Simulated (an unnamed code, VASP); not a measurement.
Cl in VASP and in the unnamed code

Contents of INCAR:

```
SYSTEM = Cl
PREC = Accurate
ENCUT = 520
EDIFF = 1E-6
ISMEAR = -1
SIGMA = 0.08
LREAL = .False.
LASPH = .True.
NELM = 80
ALGO = Normal
ISIF = 2
LWAVE = .False.
LCHARG = .False.
GGA = PS
NBANDS = 14
```

File KPOINTS:

```
Automatic mesh
0
Gamma
  15 15 8
  0 0 0
```

The input POSCAR:

```
Cl
1.0
    3.3089372509      0.0000000000      0.0000000000
   -1.6544686255      2.8656237188      0.0000000000
    0.0000000000      0.0000000000      3.9042084515
Cl
2
Direct
    0.3333333333      0.6666666667      0.2500000000
    0.6666666667      0.3333333333      0.7500000000
```

Input for the unnamed code:

```yaml
crystal:
  lattice:
    - [3.3089372509, 0.0, 0.0]
    - [-1.6544686255, 2.8656237188, 0.0]
    - [0.0, 0.0, 3.9042084515]
  atoms:
    - { symbol: Cl, position: [0.3333333333, 0.6666666667, 0.25] }
    - { symbol: Cl, position: [0.6666666667, 0.3333333333, 0.75] }
kpoints:
  mp_grid: { grid: [15, 15, 8] }
scf:
  occupations: { method: fermi_dirac, width: 0.08 }
hamiltonian:
  xc: pbesol
  pseudopotentials: { kind: all_electron, lapw: { basis_error: 0.001 } }
output:
  forces: true
  stress: true
  eigenvalues: true
  populations: true
```

Change from the starting cell: volume scaled by 0.9, LAPW.

Alike in both runs: task single point; functional PBEsol; k mesh 15 × 15 × 8; occupations fermi-dirac, width 0.08 eV; no spin polarisation.

|  | VASP | unnamed code |
| --- | --- | --- |
| version | VASP 6.6.1 | unnamed code |
| potentials or method | VASP PAW PBE potentials, release 64 (Cl), cutoff 520 eV | all-electron LAPW, scalar-relativistic |

The unnamed code gave:

| Quantity | Value |
| --- | --- |
| pressure (GPa) | 4.8 |

Problem. Estimate VASP's values.

Solution. Pressure (GPa): 4.7.

VASP's potentials were made for PBE, not for PBEsol. The unnamed code ran all-electron here, and VASP with PAW potentials.

Run times:

|  | VASP | unnamed code |
| --- | --- | --- |
| wall time | not given | 15 s |
| run on | 1 core | 1 thread |
| processor | AMD EPYC 9R45 (Zen 5) | Arm Neoverse V1 |
| launch command | `mpirun -np 1 vasp_std > vasp.out` | `dft run input.yaml --threads 1 --pin off --max-ram 2048MiB --backend cpu --events-out ev --progress --plain --runs-dir out` |

Each run was timed once on a host shared with other jobs, which can slow it. A time includes anything else that the run computed. The unnamed code was a development build.
